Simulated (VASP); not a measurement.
# Bi2Se3 (R-3m) in VASP: notebook

Bi2Se3 is run at these levels: PBEsol; tasks: single point.

Everything below comes from runs of VASP 6.6.1. Logs are shortened: lines on timing, memory, paths and dates and some standing lists are left out, and cuts for length are marked.

**1. The cell of the first run**

Symmetry: R-3m, No. 166, trigonal system. The conventional cell has a = 4.143 Å, b = 4.143 Å, c = 28.636 Å, α = 90.00°, β = 90.00°, γ = 120.00°. Within 3.8 Å of Bi (site symmetry 3m) lie 6 Se at 2.85 to 3.07 Å. Within 4.3 Å of Se (site symmetry -3m) lie 6 Bi at 3.07 Å and 12 Se at 4.14 to 4.23 Å. Within 3.8 Å of Se (site symmetry 3m) lie 3 Bi at 2.85 Å and 3 Se at 3.52 Å.

**2. Single point, PBEsol**

File INCAR:

```
SYSTEM = Bi2Se3
ALGO = Normal
EDIFF = 1E-6
ENCUT = 520
GGA = PS
ISIF = 2
ISMEAR = 0
LASPH = .TRUE.
LCHARG = .TRUE.
LELF = .TRUE.
LREAL = .FALSE.
LVHAR = .TRUE.
LWAVE = .FALSE.
NBANDS = 32
NELM = 100
PREC = Accurate
SIGMA = 0.01
```

File KPOINTS:

```
k-points
0
G
  6 6 6
  0 0 0
```

File POSCAR:

```
Bi2Se3
1.0
    2.0715000000      1.1959810000      9.5453330000
   -2.0715000000      1.1959810000      9.5453330000
    0.0000000000     -2.3919620000      9.5453330000
Bi Se
2 3
Direct
    0.4008000000      0.4008000000      0.4008000000
    0.5992000000      0.5992000000      0.5992000000
    0.0000000000      0.0000000000      0.0000000000
    0.2117000000      0.2117000000      0.2117000000
    0.7883000000      0.7883000000      0.7883000000
```

Potentials or basis: VASP PAW PBE potentials, release 64 (Bi_d, Se).

The run is started by

```console
cat potpaw_PBE.64/Bi_d/POTCAR potpaw_PBE.64/Se/POTCAR > POTCAR
mpirun -np 1 vasp_std > vasp.out
```

OUTCAR:

```text
SYSTEM = Bi2Se3
   EDIFF = 1E-6
   ENCUT = 520
   GGA = PS
   ISIF = 2
   ISMEAR = 0
   LASPH = .TRUE.
   LREAL = .FALSE.
   NELM = 100
   PREC = Accurate

 ion  position               nearest neighbor table
   1  0.401  0.401  0.401-   5 2.85   5 2.85   5 2.85   3 3.07   3 3.07   3 3.07
   2  0.599  0.599  0.599-   4 2.85   4 2.85   4 2.85   3 3.07   3 3.07   3 3.07
   3  0.000  0.000  0.000-   2 3.07   1 3.07   2 3.07   2 3.07   1 3.07   1 3.07
   4  0.212  0.212  0.212-   2 2.85   2 2.85   2 2.85
   5  0.788  0.788  0.788-   1 2.85   1 2.85   1 2.85

  LATTYP: Found a trigonal (rhomboedric) cell.
 ALAT       =     9.8404707653
 COS(alpha) =     0.9113725773

  Lattice vectors:

 A1 = (   2.0715000000,   1.1959810000,   9.5453330000)
 A2 = (  -2.0715000000,   1.1959810000,   9.5453330000)
 A3 = (   0.0000000000,  -2.3919620000,   9.5453330000)

Analysis of symmetry for initial positions (statically):
=====================================================================
 Subroutine PRICEL returns:
 Original cell was already a primitive cell.

 Routine SETGRP: Setting up the symmetry group for a
 trigonal (rhombohedral) supercell.

 Subroutine GETGRP returns: Found 12 space group operations
 (whereof 12 operations were pure point group operations)
 out of a pool of 12 trial point group operations.

The static configuration has the point symmetry D_3d.

Analysis of symmetry for dynamics (positions and initial velocities):
=====================================================================
 Subroutine PRICEL returns:
 Original cell was already a primitive cell.

 Routine SETGRP: Setting up the symmetry group for a
 trigonal (rhombohedral) supercell.

 Subroutine GETGRP returns: Found 12 space group operations
 (whereof 12 operations were pure point group operations)
 out of a pool of 12 trial point group operations.

The dynamic configuration has the point symmetry D_3d.

 Subroutine INISYM returns: Found 12 space group operations
 (whereof 12 operations are pure point group operations),
 and found     1 'primitive' translations

----------------------------------------------------------------------------------------

                                     Primitive cell

  volume of cell :     141.8899

  direct lattice vectors                    reciprocal lattice vectors
     2.071500000  1.195981000  9.545333000     0.241370987  0.139355614  0.034921080
    -2.071500000  1.195981000  9.545333000    -0.241370987  0.139355614  0.034921080
     0.000000000 -2.391962000  9.545333000     0.000000000 -0.278711228  0.034921080

  length of vectors
     9.840470765  9.840470765  9.840470735     0.280890410  0.280890410  0.280890424

  position of ions in fractional coordinates (direct lattice)
     0.400800000  0.400800000  0.400800000
     0.599200000  0.599200000  0.599200000
     0.000000000  0.000000000  0.000000000
     0.211700000  0.211700000  0.211700000
     0.788300000  0.788300000  0.788300000

  ion indices of the primitive-cell ions
   primitive index   ion index
                 1           1
                 2           2
                 3           3
                 4           4
                 5           5

----------------------------------------------------------------------------------------

 KPOINTS: k-points

Automatic generation of k-mesh.
 Grid dimensions read from file:
 generate k-points for:    6    6    6

 Generating k-lattice:

  Cartesian coordinates                     Fractional coordinates (reciprocal lattice)
     0.040228498  0.023225936  0.005820180     0.166666667  0.000000000  0.000000000
    -0.040228498  0.023225936  0.005820180     0.000000000  0.166666667  0.000000000
     0.000000000 -0.046451871  0.005820180     0.000000000  0.000000000  0.166666667

  Length of vectors
     0.046815068  0.046815068  0.046815071

  Shift w.r.t. Gamma in fractional coordinates (k-lattice)
     0.000000000  0.000000000  0.000000000

 Subroutine IBZKPT returns following result:
 ===========================================

 Found     32 irreducible k-points:

 Following reciprocal coordinates:
            Coordinates               Weight
  0.000000  0.000000  0.000000      1.000000
  0.166667  0.000000  0.000000      6.000000
  0.333333  0.000000  0.000000      6.000000
  0.500000  0.000000  0.000000      3.000000
  0.166667  0.166667  0.000000      6.000000
  0.333333  0.166667  0.000000     12.000000
[... 16 lines left out ...]
  0.500000  0.500000  0.166667      6.000000
 -0.333333  0.500000  0.166667     12.000000
 [... further k-points ...]
   k-points           NKPTS =     32   k-points in BZ     NKDIM =     32   number of bands    NBANDS=     32
   number of dos      NEDOS =    301   number of ions     NIONS =      5
   total plane-waves  NPLWV = 512000
   dimension x,y,z NGX =    80 NGY =   80 NGZ =   80
   dimension x,y,z NGXF=   160 NGYF=  160 NGZF=  160
   ions per type =               2   3
   NGX,Y,Z   is equivalent  to a cutoff of  13.52, 13.52, 13.52 a.u.
   NGXF,Y,Z  is equivalent  to a cutoff of  27.03, 27.03, 27.03 a.u.
 SYSTEM =  Bi2Se3
   PREC   = accura    normal or accurate (medium, high low for compatibility)
   ISTART =      0    job   : 0-new  1-cont  2-samecut
   ICHARG =      2    charge: 1-file 2-atom 10-const
   ISPIN  =      1    spin polarized calculation?
   LNONCOLLINEAR =      F non collinear calculations
   LSORBIT =      F    spin-orbit coupling
   LASPH  =      T    aspherical Exc in radial PAW
   ENCUT  =  520.0 eV  38.22 Ry    6.18 a.u.  18.30 18.30 18.30*2*pi/ulx,y,z
   NELM   =    100;   NELMIN=  2; NELMDL= -5     # of ELM steps
   EDIFF  = 0.1E-05   stopping-criterion for ELM
   LREAL  =      F    real-space projection
[... 7 lines left out ...]
   TEBEG  =    0.0;   TEEND  =   0.0 temperature during run
   PSTRESS=    0.0 pullay stress
   NELECT =      48.0000    total number of electrons
   NUPDOWN=      -1.0000    fix difference up-down
   EMIN   =  10.00;   EMAX   =-10.00  energy-range for DOS
   EFERMI =   0.00;   METHOD = LEGACY
   ISMEAR =     0;   SIGMA  =   0.01  broadening in eV -4-tet -1-fermi 0-gaus
   EFERMI_NEDOS =   21; number of points for ismear=-14 and -15
   IALGO  =     38    algorithm
   IMIX   =      4    mixing-type and parameters
     AMIX     =   0.40;   BMIX     =  1.00
     AMIX_MAG =   1.60;   BMIX_MAG =  1.00
  volume/ion in A,a.u.               =      28.38       191.50
  Fermi-wavevector in a.u.,A,eV,Ry     =   1.140700  2.155610 17.703849  1.301196
  Thomas-Fermi vector in A             =   2.277401
   LORBIT       =      0    0 simple, 1 ext, 2 COOP (PROOUT), +10 PAW based schemes
   GGA     = PS    functional components
   LHFCALC =     F    Hartree Fock is set to
   AEXX    =    0.0000 exact exchange contribution
   IVDW    =     0    specifies the selected vdW correction
   LEPSILON=     F    determine dielectric tensor
   LRPA    =     F    only Hartree local field effects (RPA)
 non-spin polarized calculation
 Gauss-broadening in eV      SIGMA  =   0.01
  energy-cutoff  :      520.00
  volume of cell :      141.89
 maximum number of plane-waves:      3848
 NGX is ok and might be reduce to    80

 number of electron      47.9999997 magnetization

 Free energy of the ion-electron system (eV)
  ---------------------------------------------------
  ext. energy  EPLUGINS =         0.00000000
  ---------------------------------------------------
  free energy    TOTEN  =       -22.04961998 eV

  energy without entropy =      -22.04961998  energy(sigma->0) =      -22.04961998

 E-fermi :   4.9043     XC(G=0):  -9.6813

 val. band max:        4.8217945668   @ k =   0.0000   0.0000   0.0000
 cond. band min:       4.9628797862   @ k =   0.0000   0.0000   0.0000
 fundamental gap:      0.1410852194
 Fermi energy:         4.9043086688

 k-point     1 :       0.0000    0.0000    0.0000
  band No.  band energies     occupation
      1     -18.2057      2.00000
      2     -18.2057      2.00000
      3     -18.2038      2.00000
      4     -18.2038      2.00000
      5     -18.1954      2.00000
      6     -18.1928      2.00000
[... 24 lines left out ...]
     31      10.5707      0.00000
     32      11.7526      0.00000

 k-point     2 :       0.1667    0.0000    0.0000
  band No.  band energies     occupation
      1     -18.2099      2.00000
      2     -18.2073      2.00000
      3     -18.1996      2.00000
      4     -18.1978      2.00000
      5     -18.1918      2.00000
      6     -18.1893      2.00000
[... 24 lines left out ...]
     31       9.8455      0.00000
     32      10.7376      0.00000

 k-point     3 :       0.3333    0.0000    0.0000
  band No.  band energies     occupation
      1     -18.2204      2.00000
      2     -18.2161      2.00000
      3     -18.1958      2.00000
      4     -18.1930      2.00000
      5     -18.1911      2.00000
      6     -18.1898      2.00000
[... 24 lines left out ...]
     31       9.2882      0.00000
     32      11.2013      0.00000

 k-point     4 :       0.5000    0.0000    0.0000
  band No.  band energies     occupation
      1     -18.2263      2.00000
      2     -18.2209      2.00000
      3     -18.1985      2.00000
      4     -18.1936      2.00000
      5     -18.1930      2.00000
      6     -18.1885      2.00000
[... 24 lines left out ...]
     31       9.0580      0.00000
     32      10.8808      0.00000

 k-point     5 :       0.1667    0.1667    0.0000
  band No.  band energies     occupation
      1     -18.2099      2.00000
      2     -18.2073      2.00000
      3     -18.1996      2.00000
      4     -18.1978      2.00000
      5     -18.1918      2.00000
      6     -18.1892      2.00000
[... 584 lines left out ...]
     31       9.7104      0.00000
     32      10.7256      0.00000

 k-point    22 :      -0.1667    0.3333    0.1667
  band No.  band energies     occupation
      1     -18.2192      2.00000
      2     -18.2152      2.00000
      3     -18.1975      2.00000
      4     -18.1939      2.00000
      5     -18.1922      2.00000
      6     -18.1901      2.00000
[... 24 lines left out ...]
     31       9.3261      0.00000
     32      11.6070      0.00000

 k-point    23 :       0.5000    0.5000    0.1667
  band No.  band energies     occupation
      1     -18.2203      2.00000
      2     -18.2161      2.00000
      3     -18.1958      2.00000
      4     -18.1930      2.00000
      5     -18.1912      2.00000
      6     -18.1898      2.00000
[... 24 lines left out ...]
     31       9.1816      0.00000
     32      10.9769      0.00000

 k-point    24 :      -0.3333    0.5000    0.1667
  band No.  band energies     occupation
      1     -18.2192      2.00000
      2     -18.2153      2.00000
      3     -18.1976      2.00000
      4     -18.1939      2.00000
      5     -18.1921      2.00000
      6     -18.1901      2.00000
[... 24 lines left out ...]
     31       9.7417      0.00000
     32      11.2144      0.00000

 [... further k-points ...]
[... 5 lines left out ...]
  --------------------------------------------------------------------------------------
  -------------------------------------------------------------------------------------
  Total       -0.2781999     -0.2781998     -0.2348798      0.0000000      0.0000000      0.0000000
  in kB       -3.1413474     -3.1413470     -2.6521899      0.0000000      0.0000000      0.0000000
  external PRESSURE =      -2.9782948 kB  Pullay stress =       0.0000000 kB

 VOLUME and BASIS-vectors are now :
 -----------------------------------------------------------------------------
  energy-cutoff  :      520.00
  volume of cell :      141.89
      direct lattice vectors                 reciprocal lattice vectors
     2.071500000  1.195981000  9.545333000     0.241370987  0.139355614  0.034921080
    -2.071500000  1.195981000  9.545333000    -0.241370987  0.139355614  0.034921080
     0.000000000 -2.391962000  9.545333000     0.000000000 -0.278711228  0.034921080

 POSITION                                       TOTAL-FORCE (eV/Angst)
 -----------------------------------------------------------------------------------
      0.00000      0.00000     11.47731         0.000000      0.000000     -0.191074
      0.00000      0.00000     17.15869         0.000000      0.000000      0.191074
      0.00000      0.00000      0.00000         0.000000      0.000000      0.000000
      0.00000      0.00000      6.06224         0.000000      0.000000     -0.096609
      0.00000      0.00000     22.57376         0.000000     -0.000000      0.096609
 -----------------------------------------------------------------------------------
    total drift:                                0.000000      0.000000     -0.000000

  FREE ENERGIE OF THE ION-ELECTRON SYSTEM (eV)
  ---------------------------------------------------
  free  energy   TOTEN  =       -22.0496199818 eV

  energy  without entropy=      -22.0496199818  energy(sigma->0) =      -22.04961998
```

Run time: 29 min. Hardware: 1 thread of Intel Xeon 8259CL, shared host; peak memory 0.95 GiB.

Results:

| Property | Result |
| --- | --- |
| Free energy | -22.0496 eV |
| Pressure | -0.3 GPa |
| Largest force | 0.191 eV/Å |
| Band gap on the k mesh | 0.14 eV |

Forces on the atoms (eV/Å):
```
Bi   0.000  0.000 -0.191
Bi   0.000  0.000  0.191
Se   0.000  0.000  0.000
Se   0.000  0.000 -0.097
Se   0.000  0.000  0.097
```

Levels at points of the mesh, in eV from the valence-band top:
```csv
k point,band 22,band 23,band 24,band 25,band 26,band 27
"(0.00, 0.00, 0.00)",-1.20,-1.20,0.00,0.14,1.36,1.36
"(0.50, 0.00, 0.00)",-2.17,-1.22,-0.56,0.78,1.90,2.90
"(0.50, 0.50, 0.00)",-1.90,-1.63,-1.01,1.29,1.91,2.58
"(0.50, 0.50, 0.50)",-1.37,-1.37,-0.47,0.58,1.68,1.68
```

Caveat: the PAW data sets were made with another functional, which shifts forces and pressure a little; spin-orbit coupling is left out, which moves the levels of the heavy elements. A k mesh can miss the band edges.

**3. Single point, PBEsol**

This run uses another cell than the first one, of 29.13 Å³/atom.

File INCAR:

```
SYSTEM = Bi2Se3
PREC = Accurate
ENCUT = 520
EDIFF = 1E-6
ISMEAR = 0
SIGMA = 0.01
LREAL = .FALSE.
LASPH = .TRUE.
NELM = 100
ALGO = Normal
ISIF = 2
LWAVE = .FALSE.
LCHARG = .FALSE.
GGA = PS
NBANDS = 32
```

File KPOINTS:

```
regular mesh
0
G
  6 6 6
  0 0 0
```

POSCAR: that of step 2 with these lines changed.

```diff
@@ -2,5 +2,5 @@
 1.0
-    2.0715000000      1.1959810000      9.5453330000
-   -2.0715000000      1.1959810000      9.5453330000
-    0.0000000000     -2.3919620000      9.5453330000
+    2.0897520418      1.2065188205      9.6294371838
+   -2.0897520418      1.2065188205      9.6294371838
+    0.0000000000     -2.4130376410      9.6294371838
 Bi Se
```

Potentials or basis: VASP PAW PBE potentials, release 64 (Bi_d, Se).

The run is started by

```console
cat potpaw_PBE.64/Bi_d/POTCAR potpaw_PBE.64/Se/POTCAR > POTCAR
mpirun -np 1 vasp_std > vasp.out
```

Run time: 25 min. Hardware: 1 thread of Intel Xeon 8259CL, shared host; peak memory 0.95 GiB.

The run converged. Its results:

| Quantity | Value |
| --- | --- |
| Free energy | -22.0248 eV |
| Pressure | -1.9 GPa |
| Largest force | 0.111 eV/Å |
| Band gap on the k mesh | 0.16 eV |

Forces in eV/Å, atoms in the order of the input:
```
Bi   0.000  0.000 -0.111
Bi   0.000  0.000  0.111
Se   0.000  0.000  0.000
Se   0.000  0.000  0.102
Se   0.000  0.000 -0.102
```

Stress tensor (GPa, compression positive):
```
-1.88  0.00  0.00
 0.00 -1.88  0.00
 0.00  0.00 -1.80
```

Levels at points of the mesh, in eV from the valence-band top:
| k point | band 21 | band 22 | band 23 | band 24 | band 25 | band 26 | band 27 | band 28 |
| --- | --- | --- | --- | --- | --- | --- | --- | --- |
| (0.00, 0.00, 0.00) | -1.77 | -1.12 | -1.12 | 0.00 | 0.16 | 1.39 | 1.39 | 2.08 |
| (0.50, 0.00, 0.00) | -2.90 | -2.06 | -1.14 | -0.53 | 0.80 | 1.91 | 2.92 | 3.08 |
| (0.50, 0.50, 0.00) | -1.84 | -1.81 | -1.53 | -0.96 | 1.31 | 1.93 | 2.55 | 2.92 |
| (0.50, 0.50, 0.50) | -1.54 | -1.28 | -1.28 | -0.45 | 0.61 | 1.69 | 1.69 | 1.99 |

Caveat: the PAW data sets were made with another functional, which shifts forces and pressure a little; spin-orbit coupling is left out, which moves the levels of the heavy elements. A k mesh can miss the band edges.

[end of part 1 of 2]
